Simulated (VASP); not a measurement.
# SnO2 in VASP: notebook

SnO2 is run at these levels: PBE, r2SCAN; tasks: single point.

All numbers are computed with VASP 6.6.1; they aren't measurements. Logs are shortened: lines on timing, memory, paths and dates and some standing lists are left out, and cuts for length are marked.

### 1 The cell of the first run

The cell holds a slab with vacuum, 3 atoms: a = 3.062 Å, b = 3.062 Å, c = 28.886 Å, α = 90.00°, β = 90.00°, γ = 120.00°.

### 2 Single point, PBE

Input file INCAR:

```
SYSTEM = SnO2
PREC = Accurate ; ENCUT = 520
EDIFF = 1E-7 ; ISMEAR = -1
SIGMA = 0.02 ; LREAL = .FALSE.
LASPH = .TRUE. ; NELM = 60
ALGO = Normal ; ISIF = 2
LWAVE = .FALSE. ; LCHARG = .FALSE.
LDIPOL = .TRUE. ; IDIPOL = 3
DIPOL = 0.5 0.5 0.312 ; GGA = PE
NBANDS = 20
```

Input file KPOINTS:

```
Automatic mesh
0
G
  12 12 1
  0 0 0
```

Input file POSCAR:

```
SnO2
1.0
    3.0620985980      0.0000000000      0.0000000000
   -1.5310492990      2.6518551748      0.0000000000
    0.0000000000      0.0000000000     28.8864204808
Sn O
1 2
Direct
    0.3333333333      0.6666666667      0.3115650832
    0.6666666667      0.3333333333      0.3533667764
    0.6666666667      0.3333333333      0.2697633900
```

Potentials or basis: VASP PAW PBE potentials, release 64 (Sn_d, O).

Command:

```bash
> cat potpaw_PBE.64/Sn_d/POTCAR potpaw_PBE.64/O/POTCAR > POTCAR
> mpirun -np 1 vasp_std > vasp.out
```

OUTCAR:

```text
SYSTEM = SnO2
   PREC = Accurate
   ENCUT = 520
   EDIFF = 1E-7
   ISMEAR = -1
   LREAL = .FALSE.
   LASPH = .TRUE.
   NELM = 60
   ISIF = 2
   GGA = PE

 ion  position               nearest neighbor table
   1  0.333  0.667  0.312-   2 2.14   3 2.14   2 2.14   3 2.14   2 2.14   3 2.14
   2  0.667  0.333  0.353-   1 2.14   1 2.14   1 2.14
   3  0.667  0.333  0.270-   1 2.14   1 2.14   1 2.14

  LATTYP: Found a hexagonal cell.
 ALAT       =     3.0620985980
 C/A-ratio  =     9.4335370192

  Lattice vectors:

 A1 = (   3.0620985980,   0.0000000000,   0.0000000000)
 A2 = (  -1.5310492990,   2.6518551748,   0.0000000000)
 A3 = (   0.0000000000,   0.0000000000,  28.8864204808)

Analysis of symmetry for initial positions (statically):
=====================================================================
 Subroutine PRICEL returns:
 Original cell was already a primitive cell.

 Routine SETGRP: Setting up the symmetry group for a
 hexagonal supercell.

 Subroutine GETGRP returns: Found 12 space group operations
 (whereof  6 operations were pure point group operations)
 out of a pool of 24 trial point group operations.

The static configuration has the point symmetry C_3v.
 The point group associated with its full space group is D_3h.

Analysis of symmetry for dynamics (positions and initial velocities):
=====================================================================
 Subroutine PRICEL returns:
 Original cell was already a primitive cell.

 Routine SETGRP: Setting up the symmetry group for a
 hexagonal supercell.

 Subroutine GETGRP returns: Found 12 space group operations
 (whereof  6 operations were pure point group operations)
 out of a pool of 24 trial point group operations.

The dynamic configuration has the point symmetry C_3v.
 The point group associated with its full space group is D_3h.

 Subroutine INISYM returns: Found 12 space group operations
 (whereof  6 operations are pure point group operations),
 and found     1 'primitive' translations

----------------------------------------------------------------------------------------

                                     Primitive cell

  volume of cell :     234.5647

  direct lattice vectors                    reciprocal lattice vectors
     3.062098598  0.000000000  0.000000000     0.326573416  0.188547250  0.000000000
    -1.531049299  2.651855175  0.000000000     0.000000000  0.377094500  0.000000000
     0.000000000  0.000000000 28.886420481     0.000000000  0.000000000  0.034618343

  length of vectors
     3.062098598  3.062098598 28.886420481     0.377094500  0.377094500  0.034618343

  position of ions in fractional coordinates (direct lattice)
     0.333333333  0.666666667  0.311565083
     0.666666667  0.333333333  0.353366776
     0.666666667  0.333333333  0.269763390

  ion indices of the primitive-cell ions
   primitive index   ion index
                 1           1
                 2           2
                 3           3

----------------------------------------------------------------------------------------

 KPOINTS: Automatic mesh

Automatic generation of k-mesh.
 Grid dimensions read from file:
 generate k-points for:   12   12    1

 Generating k-lattice:

  Cartesian coordinates                     Fractional coordinates (reciprocal lattice)
     0.027214451  0.015712271  0.000000000     0.083333333  0.000000000  0.000000000
     0.000000000  0.031424542  0.000000000     0.000000000  0.083333333  0.000000000
     0.000000000  0.000000000  0.034618343     0.000000000  0.000000000  1.000000000

  Length of vectors
     0.031424542  0.031424542  0.034618343

  Shift w.r.t. Gamma in fractional coordinates (k-lattice)
     0.000000000  0.000000000  0.000000000

 Subroutine IBZKPT returns following result:
 ===========================================

 Found     19 irreducible k-points:

 Following reciprocal coordinates:
            Coordinates               Weight
  0.000000  0.000000  0.000000      1.000000
  0.083333  0.000000  0.000000      6.000000
  0.166667  0.000000  0.000000      6.000000
  0.250000  0.000000  0.000000      6.000000
  0.333333 -0.000000  0.000000      6.000000
  0.416667  0.000000  0.000000      6.000000
[... 11 lines left out ...]
  0.333333  0.250000  0.000000     12.000000
  0.333333  0.333333  0.000000      2.000000
   k-points           NKPTS =     19   k-points in BZ     NKDIM =     19   number of bands    NBANDS=     20
   number of dos      NEDOS =    301   number of ions     NIONS =      3
   total plane-waves  NPLWV = 124416
   dimension x,y,z NGX =    24 NGY =   24 NGZ =  216
   dimension x,y,z NGXF=    48 NGYF=   48 NGZF=  432
   ions per type =               1   2
   NGX,Y,Z   is equivalent  to a cutoff of  13.03, 13.03, 12.43 a.u.
   NGXF,Y,Z  is equivalent  to a cutoff of  26.06, 26.06, 24.86 a.u.
 SYSTEM =  SnO2
   PREC   = accura    normal or accurate (medium, high low for compatibility)
   ISTART =      0    job   : 0-new  1-cont  2-samecut
   ICHARG =      2    charge: 1-file 2-atom 10-const
   ISPIN  =      1    spin polarized calculation?
   LNONCOLLINEAR =      F non collinear calculations
   LSORBIT =      F    spin-orbit coupling
   LASPH  =      T    aspherical Exc in radial PAW
   ENCUT  =  520.0 eV  38.22 Ry    6.18 a.u.   5.69  5.69 53.71*2*pi/ulx,y,z
   NELM   =     60;   NELMIN=  2; NELMDL= -5     # of ELM steps
   EDIFF  = 0.1E-06   stopping-criterion for ELM
   LREAL  =      F    real-space projection
   EDIFFG = 0.1E-05   stopping-criterion for IOM
   NSW    =      0    number of steps for IOM
   IBRION =     -1    ionic relax: 0-MD 1-quasi-New 2-CG
   NFREE  =      0    steps in history (QN), initial steepest desc. (CG)
   ISIF   =      2    stress and relaxation
   ISYM   =      2    0-nonsym 1-usesym 2-fastsym
   POTIM  = 0.5000    time-step for ionic-motion
   TEBEG  =    0.0;   TEEND  =   0.0 temperature during run
   PSTRESS=    0.0 pullay stress
   NELECT =      26.0000    total number of electrons
   NUPDOWN=      -1.0000    fix difference up-down
   EMIN   =  10.00;   EMAX   =-10.00  energy-range for DOS
   EFERMI =   0.00;   METHOD = LEGACY
   ISMEAR =    -1;   SIGMA  =   0.02  broadening in eV -4-tet -1-fermi 0-gaus
   EFERMI_NEDOS =   21; number of points for ismear=-14 and -15
   IALGO  =     38    algorithm
   IMIX   =      4    mixing-type and parameters
     AMIX     =   0.40;   BMIX     =  1.00
     AMIX_MAG =   1.60;   BMIX_MAG =  1.00
  volume/ion in A,a.u.               =      78.19       527.64
  Fermi-wavevector in a.u.,A,eV,Ry     =   0.786403  1.486086  8.414242  0.618429
  Thomas-Fermi vector in A             =   1.890934
   LORBIT       =      0    0 simple, 1 ext, 2 COOP (PROOUT), +10 PAW based schemes
   GGA     = PE    functional components
   LHFCALC =     F    Hartree Fock is set to
   AEXX    =    0.0000 exact exchange contribution
   IVDW    =     0    specifies the selected vdW correction
   LEPSILON=     F    determine dielectric tensor
   LRPA    =     F    only Hartree local field effects (RPA)
 non-spin polarized calculation
  energy-cutoff  :      520.00
  volume of cell :      234.56
 maximum number of plane-waves:      6346
 NGX is ok and might be reduce to    24
   NGX = 11   NGY = 11   NGZ =107

 dipolmoment           0.000000      0.000000      0.000003 electrons x Angstroem

 number of electron      26.0000001 magnetization

 dipolmoment           0.000000      0.000000     -0.000002 electrons x Angstroem

 Free energy of the ion-electron system (eV)
  ---------------------------------------------------
  ext. energy  EPLUGINS =         0.00000000
  ---------------------------------------------------
  free energy    TOTEN  =       -16.68422048 eV

  energy without entropy =      -16.68422047  energy(sigma->0) =      -16.68422047

 E-fermi :  -5.8394     XC(G=0):  -2.1270

 val. band max:       -6.1788940708   @ k =   0.3333   0.3333   0.0000
 cond. band min:      -5.5421745118   @ k =   0.0000   0.0000   0.0000
 fundamental gap:      0.6367195590
 Fermi energy:        -5.8393573712

 k-point     1 :       0.0000    0.0000    0.0000
  band No.  band energies     occupation
      1     -26.9778      2.00000
      2     -26.9778      2.00000
      3     -26.9367      2.00000
      4     -26.6259      2.00000
      5     -26.6259      2.00000
      6     -24.9797      2.00000
[... 12 lines left out ...]
     19       2.7612      0.00000
     20       3.0988      0.00000

 k-point     2 :       0.0833    0.0000    0.0000
  band No.  band energies     occupation
      1     -27.0397      2.00000
      2     -26.9533      2.00000
      3     -26.8824      2.00000
      4     -26.6799      2.00000
      5     -26.6306      2.00000
      6     -24.8858      2.00000
[... 12 lines left out ...]
     19       2.9082      0.00000
     20       3.2364      0.00000

 k-point     3 :       0.1667    0.0000    0.0000
  band No.  band energies     occupation
      1     -27.1391      2.00000
      2     -26.8859      2.00000
      3     -26.8155      2.00000
      4     -26.8013      2.00000
      5     -26.6434      2.00000
      6     -24.6201      2.00000
[... 12 lines left out ...]
     19       2.8949      0.00000
     20       3.3475      0.00000

 k-point     4 :       0.2500    0.0000    0.0000
  band No.  band energies     occupation
      1     -27.2494      2.00000
      2     -26.9787      2.00000
      3     -26.7923      2.00000
      4     -26.7129      2.00000
      5     -26.6608      2.00000
      6     -24.2287      2.00000
[... 12 lines left out ...]
     19       3.6212      0.00000
     20       4.0700      0.00000

 k-point     5 :       0.3333   -0.0000    0.0000
  band No.  band energies     occupation
      1     -27.3481      2.00000
      2     -27.1230      2.00000
      3     -26.6969      2.00000
      4     -26.6782      2.00000
      5     -26.6343      2.00000
      6     -23.7928      2.00000
[... 12 lines left out ...]
     19       4.6520      0.00000
     20       5.0589      0.00000

 k-point     6 :       0.4167    0.0000    0.0000
  band No.  band energies     occupation
      1     -27.4158      2.00000
      2     -27.2194      2.00000
      3     -26.6909      2.00000
      4     -26.6257      2.00000
      5     -26.5809      2.00000
      6     -23.4359      2.00000
[... 12 lines left out ...]
     19       5.4359      0.00000
     20       5.9786      0.00000

 k-point     7 :       0.5000    0.0000    0.0000
  band No.  band energies     occupation
      1     -27.4398      2.00000
      2     -27.2530      2.00000
      3     -26.6956      2.00000
      4     -26.5994      2.00000
      5     -26.5621      2.00000
      6     -23.2953      2.00000
[... 12 lines left out ...]
     19       6.1916      0.00000
     20       7.1032      0.00000
[... 162 lines left out ...]
 k-point    15 :       0.3333    0.1667    0.0000
  band No.  band energies     occupation
      1     -27.3429      2.00000
      2     -27.2148      2.00000
      3     -26.7395      2.00000
      4     -26.7262      2.00000
      5     -26.5620      2.00000
      6     -23.2777      2.00000
[... 12 lines left out ...]
     19       5.8633      0.00000
     20       6.4295      0.00000

 k-point    16 :       0.4167    0.1667    0.0000
  band No.  band energies     occupation
      1     -27.3580      2.00000
      2     -27.2395      2.00000
      3     -26.7481      2.00000
      4     -26.6965      2.00000
      5     -26.5619      2.00000
      6     -23.1501      2.00000
[... 12 lines left out ...]
     19       6.4323      0.00000
     20       7.5686      0.00000

 k-point    17 :       0.2500    0.2500    0.0000
  band No.  band energies     occupation
      1     -27.3009      2.00000
      2     -27.2004      2.00000
      3     -26.7780      2.00000
      4     -26.7559      2.00000
      5     -26.5621      2.00000
      6     -23.2721      2.00000
[... 12 lines left out ...]
     19       5.8698      0.00000
     20       6.2933      0.00000

 k-point    18 :       0.3333    0.2500    0.0000
  band No.  band energies     occupation
      1     -27.2977      2.00000
      2     -27.2287      2.00000
      3     -26.7812      2.00000
      4     -26.7614      2.00000
      5     -26.5654      2.00000
      6     -23.0657      2.00000
[... 12 lines left out ...]
     19       6.5841      0.00000
     20       7.6073      0.00000

 k-point    19 :       0.3333    0.3333    0.0000
  band No.  band energies     occupation
      1     -27.2740      2.00000
      2     -27.2310      2.00000
      3     -26.7991      2.00000
      4     -26.7792      2.00000
      5     -26.5700      2.00000
      6     -22.9853      2.00000
[... 12 lines left out ...]
     19       6.9509      0.00000
     20       7.4330      0.00000

------------------------ aborting loop because EDIFF is reached ----------------------------------------

 vacuum level on the upper side and lower side of the slab       (xc-potential included)        -0.136        -0.136

  FORCE on cell =-STRESS in cart. coord.  units (eV):
  Direction    XX          YY          ZZ          XY          YZ          ZX
  --------------------------------------------------------------------------------------
  -------------------------------------------------------------------------------------
  Total        1.8231928      1.8231928      1.6822430      0.0000000      0.0000000      0.0000000
  in kB       12.4531861     12.4531861     11.4904385      0.0000000      0.0000000      0.0000000
  external PRESSURE =      12.1322702 kB  Pullay stress =       0.0000000 kB

 VOLUME and BASIS-vectors are now :
 -----------------------------------------------------------------------------
  energy-cutoff  :      520.00
  volume of cell :      234.56
      direct lattice vectors                 reciprocal lattice vectors
     3.062098598  0.000000000  0.000000000     0.326573416  0.188547250  0.000000000
    -1.531049299  2.651855175  0.000000000     0.000000000  0.377094500  0.000000000
     0.000000000  0.000000000 28.886420481     0.000000000  0.000000000  0.034618343

 POSITION                                       TOTAL-FORCE (eV/Angst)
 -----------------------------------------------------------------------------------
     -0.00000      1.76790      9.00000         0.000000      0.000000      0.000000
      1.53105      0.88395     10.20750        -0.000000     -0.000000      0.719606
      1.53105      0.88395      7.79250         0.000000     -0.000000     -0.719606
 -----------------------------------------------------------------------------------
    total drift:                               -0.000001      0.000000     -0.000045

  FREE ENERGIE OF THE ION-ELECTRON SYSTEM (eV)
  ---------------------------------------------------
  free  energy   TOTEN  =       -16.6842204765 eV

  energy  without entropy=      -16.6842204730  energy(sigma->0) =      -16.68422047

 vacuum level on the upper side and lower side of the slab         2.128         2.128
```

Wall time 56 s (1 thread of Intel Xeon 6975P-C (Granite Rapids), shared host); peak memory 0.37 GiB.

What came out:

```yaml
Free_energy: -16.6842 eV
Largest_force: 0.720 eV/Å
Band_gap_on_the_k_mesh: 0.64 eV, indirect (least direct gap 1.36 eV)
```

Forces in eV/Å, atoms in the order of the input:
```
Sn   0.000  0.000  0.000
O    0.000  0.000  0.720
O    0.000  0.000 -0.720
```

Levels at points of the mesh, in eV from the valence-band top:
| k point | band 11 | band 12 | band 13 | band 14 | band 15 | band 16 |
| --- | --- | --- | --- | --- | --- | --- |
| (0.00, 0.00, 0.00) | -0.90 | -0.90 | -0.72 | 0.64 | 5.87 | 8.08 |
| (0.50, 0.00, 0.00) | -2.85 | -1.05 | -0.07 | 3.98 | 4.58 | 9.62 |

Caveat: spin-orbit coupling is left out, which moves the levels of the heavy elements.

(Continued in part 2 of 3.)
